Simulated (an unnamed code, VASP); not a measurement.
## One calculation of Zr5N, two programs

```
CELL_PARAMETERS angstrom
0.00000 3.70533 3.70533
3.70533 0.00000 3.70533
3.70533 3.70533 0.00000
ATOMIC_POSITIONS crystal
Zr 0.75000 0.75000 0.75000
Zr 0.10287 0.10287 0.10287
Zr 0.10287 0.10287 0.69140
Zr 0.10287 0.69140 0.10287
Zr 0.69140 0.10287 0.10287
N 0.25000 0.25000 0.25000
```

Alike in both runs: task relaxation of cell and atoms; functional PBE; k mesh 4 × 4 × 4; occupations gaussian, width 0.1 eV; no spin polarisation.

|  | VASP | unnamed code |
| --- | --- | --- |
| version | VASP 6.6.1 | unnamed code |
| potentials or method | VASP PAW PBE potentials, release 64 (Zr_sv, N), cutoff 600 eV | scalar-relativistic, plane waves, PAW |
| valence electrons in the cell | 65 | 65 |

|  | VASP | unnamed code | unnamed code less VASP |
| --- | --- | --- | --- |
| gap on the k mesh at the Fermi level, each at its own relaxed structure (eV) | none | none | - |
| relaxed volume (Å³/atom) | 29.37 | 29.45 | +0.087 |
| relaxed cell length with the largest relative difference (Å) | 6.293 | 6.299 | +0.0062 |

A gap of «none» marks a metal or a gap that the smearing closes.

The k mesh is coarse, so the values compare programs but aren't converged. Noted on VASP's run: the volume moved by over 15 %.

Cost of the runs:

- unnamed code: 36 s of wall time on 1 thread of an Intel Xeon Platinum 8375C (Ice Lake), started by `dft run input.yaml --threads 1 --pin off --max-ram 2560MiB --backend cpu --events-out ev --progress --plain --runs-dir out`.

Each time is that of a single run on a host shared with other jobs, which can slow it. The unnamed code's time covers its whole relaxation, of 10 steps. The unnamed code was a development build.
